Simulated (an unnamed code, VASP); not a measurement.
AlVN in VASP and in the unnamed code

```xyz
12
Lattice="2.9108 0.0000 0.0000 0.0000 2.9108 0.0000 0.0000 0.0000 26.0292" Properties=species:S:1:pos:R:3 pbc="T T T"
V     0.0000    0.0000    6.0000
V     1.4554    1.4554    7.9686
V     0.0000    0.0000   10.1774
V     1.4554    1.4554   12.0096
N     1.4554    1.4554    6.0000
N     0.0000    0.0000    7.9837
N     1.4554    1.4554   10.0638
N     0.0000    0.0000   12.2770
Al    0.0000    0.0000   14.2527
Al    1.4554    1.4554   16.1901
Al    0.0000    0.0000   18.1546
Al    1.4554    1.4554   20.1686
```

Alike in both runs: task single point; functional PBE; dispersion D3(BJ); k mesh 12 × 12 × 1; occupations methfessel-paxton of order 1, width 0.1 eV; no spin polarisation.

|  | VASP | unnamed code |
| --- | --- | --- |
| version | VASP 6.6.1 | unnamed code |
| potentials or method | VASP PAW PBE potentials, release 64 (V_sv, N, Al), cutoff 520 eV | scalar-relativistic, plane waves, PAW |
| valence electrons in the cell | 84 | 84 |

```tsv
	VASP	unnamed code	unnamed code less VASP
gap on the k mesh at the Fermi level (eV)	none	none	-
rms of the force components (eV/Å)	0.480	0.484	+0.0039
```

A gap of «none» marks a metal or a gap that the smearing closes. The unnamed code's warnings: vacuum density over bound, xc potential rough in thin density.

How long it took:

|  | VASP | unnamed code |
| --- | --- | --- |
| wall time | not given | 18 s |
| run on | 1 core | 4 threads |
| processor | virtual AMD Turin | AMD EPYC 7R43 (Zen 3) |
| launch command | `mpirun -np 1 vasp_std > vasp.out` | `dft run input.yaml --threads 4 --pin off --max-ram 12288MiB --backend cpu --events-out ev --progress --plain --runs-dir out` |

Each time is that of a single run on a shared host, so it is rough. A run may also have computed things that aren't shown. The unnamed code was a development build.
